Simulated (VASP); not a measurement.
# B3Rh (Pm-3m) in VASP: further runs

The runs below take B3Rh through single point, relaxation of cell and atoms, with PBE.

All numbers are computed with VASP 6.6.1; they aren't measurements. Logs are shortened: lines on timing, memory, paths and dates and some standing lists are left out, and cuts for length are marked.

### 1 The cell of the first run

It takes space group Pm-3m (No. 221, cubic). The conventional cell has a = 3.192 Å, b = 3.192 Å, c = 3.192 Å, α = 90.00°, β = 90.00°, γ = 90.00°. B (site symmetry 4/mmm) has 8 B at 2.26 Å and 4 Rh at 2.26 Å within 3.0 Å. Within 3.0 Å of Rh (site symmetry m-3m) lie 12 B at 2.26 Å.

The cell was generated, and may not be a known phase.

### 2 Single point, PBE

Input file INCAR:

```
SYSTEM = B3Rh
PREC = Accurate
ENCUT = 500
EDIFF = 1E-6
ISMEAR = 0
SIGMA = 0.1
LREAL = .False.
LASPH = .True.
NELM = 120
ALGO = Normal
ISIF = 2
LWAVE = .False.
LCHARG = .False.
GGA = PE
NBANDS = 20
GGA_COMPAT = .False.
```

Input file KPOINTS:

```
regular mesh
0
Gamma
  14 14 14
  0 0 0
```

Input file POSCAR:

```
B3Rh
1.0
    3.1924941787      0.0000000000      0.0000000000
    0.0000000000      3.1924941787      0.0000000000
    0.0000000000      0.0000000000      3.1924941787
B Rh
3 1
Direct
    0.5000000000      0.0000000000      0.5000000000
    0.0000000000      0.5000000000      0.5000000000
    0.5000000000      0.5000000000      0.0000000000
    0.0000000000      0.0000000000      0.0000000000
```

Potentials or basis: VASP PAW PBE potentials, release 64 (B, Rh_pv).

Launch:

```console
cat potpaw_PBE.64/B/POTCAR potpaw_PBE.64/Rh_pv/POTCAR > POTCAR
mpirun -np 1 vasp_std > vasp.out
```

OUTCAR:

```text
SYSTEM = B3Rh
   PREC = Accurate
   ENCUT = 500
   EDIFF = 1E-6
   ISMEAR = 0
   LREAL = .False.
   LASPH = .True.
   NELM = 120
   ISIF = 2
   GGA = PE

 ion  position               nearest neighbor table
   1  0.500  0.000  0.500-   4 2.26   4 2.26   4 2.26   4 2.26
   2  0.000  0.500  0.500-   4 2.26   4 2.26   4 2.26   4 2.26
   3  0.500  0.500  0.000-   4 2.26   4 2.26   4 2.26   4 2.26
   4  0.000  0.000  0.000-   1 2.26   2 2.26   3 2.26   1 2.26   2 2.26   2 2.26   3 2.26   2 2.26
                             1 2.26   3 2.26   1 2.26   3 2.26

  LATTYP: Found a simple cubic cell.
 ALAT       =     3.1924941787

  Lattice vectors:

 A1 = (   3.1924941787,   0.0000000000,   0.0000000000)
 A2 = (   0.0000000000,   3.1924941787,   0.0000000000)
 A3 = (   0.0000000000,   0.0000000000,   3.1924941787)

Analysis of symmetry for initial positions (statically):
=====================================================================
 Subroutine PRICEL returns:
 Original cell was already a primitive cell.

 Routine SETGRP: Setting up the symmetry group for a
 simple cubic supercell.

 Subroutine GETGRP returns: Found 48 space group operations
 (whereof 48 operations were pure point group operations)
 out of a pool of 48 trial point group operations.

The static configuration has the point symmetry O_h .

Analysis of symmetry for dynamics (positions and initial velocities):
=====================================================================
 Subroutine PRICEL returns:
 Original cell was already a primitive cell.

 Routine SETGRP: Setting up the symmetry group for a
 simple cubic supercell.

 Subroutine GETGRP returns: Found 48 space group operations
 (whereof 48 operations were pure point group operations)
 out of a pool of 48 trial point group operations.

The dynamic configuration has the point symmetry O_h .

 Subroutine INISYM returns: Found 48 space group operations
 (whereof 48 operations are pure point group operations),
 and found     1 'primitive' translations

----------------------------------------------------------------------------------------

                                     Primitive cell

  volume of cell :      32.5380

  direct lattice vectors                    reciprocal lattice vectors
     3.192494179  0.000000000  0.000000000     0.313234714  0.000000000  0.000000000
     0.000000000  3.192494179  0.000000000     0.000000000  0.313234714  0.000000000
     0.000000000  0.000000000  3.192494179     0.000000000  0.000000000  0.313234714

  length of vectors
[... 87 lines left out ...]
   LREAL  =      F    real-space projection
   EDIFFG = 0.1E-04   stopping-criterion for IOM
   NSW    =      0    number of steps for IOM
   IBRION =     -1    ionic relax: 0-MD 1-quasi-New 2-CG
   NFREE  =      0    steps in history (QN), initial steepest desc. (CG)
   ISIF   =      2    stress and relaxation
   ISYM   =      2    0-nonsym 1-usesym 2-fastsym
   POTIM  = 0.5000    time-step for ionic-motion
   TEBEG  =    0.0;   TEEND  =   0.0 temperature during run
   PSTRESS=    0.0 pullay stress
   NELECT =      24.0000    total number of electrons
   NUPDOWN=      -1.0000    fix difference up-down
   EMIN   =  10.00;   EMAX   =-10.00  energy-range for DOS
   EFERMI =   0.00;   METHOD = LEGACY
   ISMEAR =     0;   SIGMA  =   0.10  broadening in eV -4-tet -1-fermi 0-gaus
   EFERMI_NEDOS =   21; number of points for ismear=-14 and -15
   IALGO  =     38    algorithm
   IMIX   =      4    mixing-type and parameters
     AMIX     =   0.40;   BMIX     =  1.00
     AMIX_MAG =   1.60;   BMIX_MAG =  1.00
  volume/ion in A,a.u.               =       8.13        54.89
  Fermi-wavevector in a.u.,A,eV,Ry     =   1.479160  2.795207 29.768378  2.187914
  Thomas-Fermi vector in A             =   2.593352
   LORBIT       =      0    0 simple, 1 ext, 2 COOP (PROOUT), +10 PAW based schemes
   GGA     = PE    functional components
   LHFCALC =     F    Hartree Fock is set to
   AEXX    =    0.0000 exact exchange contribution
   IVDW    =     0    specifies the selected vdW correction
   LEPSILON=     F    determine dielectric tensor
   LRPA    =     F    only Hartree local field effects (RPA)
 non-spin polarized calculation
 Gauss-broadening in eV      SIGMA  =   0.10
  energy-cutoff  :      500.00
  volume of cell :       32.54
 maximum number of plane-waves:       846
 NGX is ok and might be reduce to    24
   NGX = 11   NGY = 11   NGZ = 11

 number of electron      23.9999988 magnetization

 Free energy of the ion-electron system (eV)
  ---------------------------------------------------
  ext. energy  EPLUGINS =         0.00000000
  ---------------------------------------------------
  free energy    TOTEN  =       -23.90640550 eV

  energy without entropy =      -23.90465316  energy(sigma->0) =      -23.90552933

 E-fermi :  11.6639     XC(G=0): -13.3187

 val. band max:       11.6319788324   @ k =   0.4286   0.0714   0.0000
 cond. band min:      11.6857566995   @ k =   0.4286   0.1429   0.0000
 fundamental gap:      0.0537778671
 Fermi energy:        11.6638638333

 k-point     1 :       0.0000    0.0000    0.0000
  band No.  band energies     occupation
      1     -36.5845      2.00000
      2     -36.5845      2.00000
      3     -36.5845      2.00000
      4      -4.1317      2.00000
      5       3.9612      2.00000
      6       3.9612      2.00000
[... 541 lines left out ...]
     19      18.4465      0.00000
     20      19.3030      0.00000

 [... further k-points ...]

------------------------ aborting loop because EDIFF is reached ----------------------------------------

  FORCE on cell =-STRESS in cart. coord.  units (eV):
  Direction    XX          YY          ZZ          XY          YZ          ZX
  --------------------------------------------------------------------------------------
  -------------------------------------------------------------------------------------
  Total        0.0149116      0.0149116      0.0149116      0.0000000      0.0000000      0.0000000
  in kB        0.7342502      0.7342502      0.7342502      0.0000000      0.0000000      0.0000000
  external PRESSURE =       0.7342502 kB  Pullay stress =       0.0000000 kB

 VOLUME and BASIS-vectors are now :
 -----------------------------------------------------------------------------
  energy-cutoff  :      500.00
  volume of cell :       32.54
      direct lattice vectors                 reciprocal lattice vectors
     3.192494179  0.000000000  0.000000000     0.313234714  0.000000000  0.000000000
     0.000000000  3.192494179  0.000000000     0.000000000  0.313234714  0.000000000
     0.000000000  0.000000000  3.192494179     0.000000000  0.000000000  0.313234714

 POSITION                                       TOTAL-FORCE (eV/Angst)
 -----------------------------------------------------------------------------------
      1.59625      0.00000      1.59625         0.000000      0.000000      0.000000
      0.00000      1.59625      1.59625         0.000000      0.000000      0.000000
      1.59625      1.59625      0.00000         0.000000      0.000000      0.000000
      0.00000      0.00000      0.00000         0.000000      0.000000      0.000000
 -----------------------------------------------------------------------------------
    total drift:                               -0.000000      0.000000      0.000000

  FREE ENERGIE OF THE ION-ELECTRON SYSTEM (eV)
  ---------------------------------------------------
  free  energy   TOTEN  =       -23.9064054997 eV

  energy  without entropy=      -23.9046531557  energy(sigma->0) =      -23.90552933
```

stdout:

```text
POSCAR found type information on POSCAR B Rh
 POSCAR found :  2 types and       4 ions
 scaLAPACK will be used
 LDA part: xc-table for (Slater+PW92), standard interpolation
 POSCAR, INCAR and KPOINTS ok, starting setup
 FFT: planning ... GRIDC
 FFT: planning ... GRID_SOFT
 FFT: planning ... GRID
 WAVECAR not read
 entering main loop
```

It took 38 s on 1 thread of Intel Xeon (Emerald Rapids), shared host; peak memory 0.18 GiB.

Results:

| Quantity | Value |
| --- | --- |
| Free energy | -23.9064 eV |
| Pressure | 0.1 GPa |
| Band gap on the k mesh | zero (bands 12 and 13 overlap by 0.36 eV) |

Levels at points of the mesh, in eV from the Fermi level:
```
           k point  band 8  band 9  band 10  band 11  band 12  band 13  band 14  band 15  band 16  band 17
(0.00, 0.00, 0.00)   -5.03   -5.03    -3.97    -3.97    -3.97     2.78     2.78     2.78     3.49     3.49
(0.50, 0.00, 0.00)   -7.18   -3.81    -3.02    -0.56    -0.56    -0.22     1.62     1.62     1.95     5.79
(0.50, 0.50, 0.00)   -6.28   -6.28    -3.09    -2.18    -1.79     0.08     2.96     2.96     4.41     5.34
(0.50, 0.50, 0.50)   -6.37   -6.37    -6.37    -2.78    -2.78     1.56     1.56     1.56     3.43     8.05
```

### 3 Relaxation of cell and atoms, PBE

Input file INCAR:

```
SYSTEM = B3Rh
PREC = Accurate
ENCUT = 500
EDIFF = 1E-7
ISMEAR = 0
SIGMA = 0.1
LREAL = .False.
LASPH = .True.
NELM = 120
ALGO = Normal
ISIF = 3
LWAVE = .False.
LCHARG = .False.
GGA = PE
IBRION = 2
NSW = 100
EDIFFG = -0.01
GGA_COMPAT = .False.
NELMIN = 4
```

Input file KPOINTS:

```
Automatic mesh
0
Gamma
  14 14 14
  0 0 0
```

Input file POSCAR:

```
B3Rh
1.0
    3.1922113065      0.0000000000      0.0000000000
    0.0000000000      3.1922113065      0.0000000000
    0.0000000000      0.0000000000      3.1922113065
B Rh
3 1
Direct
    0.5000000000      0.0000000000      0.5000000000
    0.0000000000      0.5000000000      0.5000000000
    0.5000000000      0.5000000000      0.0000000000
    0.0000000000      0.0000000000      0.0000000000
```

Potentials or basis: VASP PAW PBE potentials, release 64 (B, Rh_pv).

Launch:

```console
cat potpaw_PBE.64/B/POTCAR potpaw_PBE.64/Rh_pv/POTCAR > POTCAR
mpirun -np 1 vasp_std > vasp.out
```

Run time: 66 s. Hardware: 1 thread of AMD EPYC (Zen 3), shared host; peak memory 0.15 GiB.

Results (log left out):

* Free energy: -23.9064 eV
* Pressure after relaxing: 0.2 GPa
* Band gap on the k mesh: zero (bands 12 and 13 overlap by 0.36 eV)

Final structure:
```xyz
4
Lattice="3.1922 0.0000 0.0000 0.0000 3.1922 0.0000 0.0000 0.0000 3.1922" Properties=species:S:1:pos:R:3 pbc="T T T"
B     1.5961    0.0000    1.5961
B     0.0000    1.5961    1.5961
B     1.5961    1.5961    0.0000
Rh    0.0000    0.0000    0.0000
```

Levels at points of the mesh, in eV from the Fermi level:
```tsv
k point	band 10	band 11	band 12	band 13	band 14	band 15
(0.00, 0.00, 0.00)	-3.97	-3.97	-3.97	2.78	2.78	2.78
(0.50, 0.00, 0.00)	-3.02	-0.56	-0.56	-0.22	1.62	1.62
(0.50, 0.50, 0.00)	-3.09	-2.18	-1.79	0.08	2.96	2.96
(0.50, 0.50, 0.50)	-6.37	-2.78	-2.78	1.56	1.56	1.56
```

Caveat: the relaxation stopped at its first step, so nothing moved.

The gap in the log of VASP goes by the Fermi energy; the results here count the filled bands.